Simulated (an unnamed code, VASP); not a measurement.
PtS2 in VASP and in the unnamed code

Contents of POSCAR:

```
PtS2
1.0
    3.5526415803      0.0000000000      0.0000000000
   -1.7763207902      3.0766778591      0.0000000000
    0.0000000000      0.0000000000      5.1227110450
Pt S
1 2
Direct
    0.0000000000      0.0000000000      0.0000000000
    0.3333333333      0.6666666667      0.2392599773
    0.6666666667      0.3333333333      0.7607400227
```

INCAR.step1

```
ALGO = Normal
EDIFF = 1E-5
ENCUT = 520
GGA = PE
ISIF = 2
ISMEAR = 0
LASPH = True
LREAL = False
LWAVE = True
NBANDS = 18
NELM = 60
PREC = Accurate
SIGMA = 0.01
```

The input INCAR.step2:

```
AEXX = 0.15
ALGO = Normal
EDIFF = 1E-7
ENCUT = 520
GGA = PE
HFSCREEN = 0.3
ISIF = 2
ISMEAR = 0
ISTART = 1
LASPH = True
LCHARG = True
LELF = True
LHFCALC = True
LREAL = False
LVHAR = True
LWAVE = False
NBANDS = 18
NELM = 60
PREC = Accurate
PRECFOCK = Normal
SIGMA = 0.01
```

Contents of KPOINTS:

```
k-points
0
Gamma
  6 6 2
```

Input for the unnamed code:

```yaml
crystal:
  lattice:
    - [3.5526415803, 0.0, 0.0]
    - [-1.7763207902, 3.0766778591, 0.0]
    - [0.0, 0.0, 5.122711045]
  atoms:
    - { symbol: Pt, position: [0.0, 0.0, 0.0] }
    - { symbol: S, position: [0.3333333333, 0.6666666667, 0.2392599773] }
    - { symbol: S, position: [0.6666666667, 0.3333333333, 0.7607400227] }
kpoints:
  mp_grid: { grid: [6, 6, 2] }
hamiltonian:
  xc: { exchange: pbe, correlation: pbe, exx: { coeff: 0.15, omega: 0.3 } }
scf:
  occupations: { method: fixed }
  n_extra_bands: 4
output:
  forces: true
  stress: true
  eigenvalues: true
```

Alike in both runs: task single point; functional PBE-based screened hybrid with a share of 0.15 of exact exchange and HFSCREEN = 0.3; k mesh 6 × 6 × 2; no spin polarisation.

|  | VASP | unnamed code |
| --- | --- | --- |
| version | VASP 6.6.1 | unnamed code |
| potentials or method | VASP PAW PBE potentials, release 64 (Pt, S) | plane waves |
| plane-wave cutoff (eV) | 520 | 420 |
| occupations | gaussian, width 0.01 eV | fixed |
| valence electrons in the cell | 22 | 30 |

The unnamed code gave:

```
gap on the k mesh at the Fermi level (eV)                     : 1.10
pressure (GPa)                                                : 1.2
traceless stress, the component that is largest in VASP (GPa) : 0.07
rms of the force components (eV/Å)                            : 0.079
```

Task: Estimate VASP's values.

Result: gap on the k mesh at the Fermi level (eV): 1.09; pressure (GPa): 0.7; traceless stress, the component that is largest in VASP (GPa): 0.17; rms of the force components (eV/Å): 0.095.

VASP's potentials were made for PBE, not for PBE-based screened hybrid. Atom by atom the forces differ by 0.016 eV/Å (rms over components). VASP's potentials hold 22 valence electrons a cell and the unnamed code's 30, so a difference there can come from the potentials and not from the codes. The unnamed code's warnings: stress exchange threshold loose, stress scf threshold loose.

The k mesh is coarse, so the values compare programs but aren't converged. Spin-orbit coupling is off throughout.

Cost of the runs:

- unnamed code: 15 s of wall time on 4 threads of an Arm Neoverse N1, started by `dft run input.yaml --threads 4 --pin off --max-ram 3686MiB --backend cpu --events-out ev --progress --plain --runs-dir out`.

Each run was timed once on a host shared with other jobs, which can slow it. A time includes anything else that the run computed. The unnamed code was a development build.
